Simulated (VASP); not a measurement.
# AlGaAs2: single point with r2SCAN

Crystal: AlGaAs2.

```xyz
4
Lattice="1.8584 1.0730 6.2356 -1.8584 1.0730 6.2356 0.0000 -2.1459 6.2356" Properties=species:S:1:pos:R:3 pbc="T T T"
Al    1.8584    1.0730    6.2356
Ga    0.0000    0.0000    9.3535
As    0.0000    0.0000    4.7189
As    0.0000    0.0000   13.9880
```

| Quantity | Value |
| --- | --- |
| Program | VASP 6.6.1 |
| Task | single point |
| Functional | r2SCAN |
| Potentials or basis | VASP PAW PBE potentials, release 64 (Al, Ga_d, As) |
| Cutoff | 550 eV |
| k mesh | 6 × 6 × 6 |
| Occupations | methfessel-paxton, width 0.2 eV |
| Spin | no spin polarisation |

The pressure is 0.0 GPa and the largest force is 0.014 eV/Å. The band gap on the k mesh is zero (bands 13 and 14 overlap by 1.27 eV).

Forces in eV/Å, atoms in the order of the input:
```
Al   0.000  0.000  0.000
Ga   0.000  0.000  0.000
As   0.000  0.000 -0.014
As   0.000  0.000  0.014
```

Stress tensor (GPa, compression positive):
```
-0.36  0.00  0.00
 0.00 -0.36  0.00
 0.00  0.00  0.87
```

Levels at points of the mesh, in eV from the Fermi level:
```
           k point  band 11  band 12  band 13  band 14  band 15  band 16
(0.00, 0.00, 0.00)     0.07     0.26     0.26     1.44     3.55     3.55
(0.50, 0.00, 0.00)    -3.40    -1.70    -1.66     0.24     0.80     5.85
(0.50, 0.50, 0.00)    -2.73    -2.58    -0.16    -0.04     3.03     3.37
(0.50, 0.50, 0.50)    -0.08     0.29     0.29     3.57     3.82     4.88
```

Run time: 7.8 min on 1 thread of Intel Xeon 8481C (shared host), peak memory 0.42 GiB.

Caveat: the PAW data sets were made with another functional, which shifts forces and pressure a little.
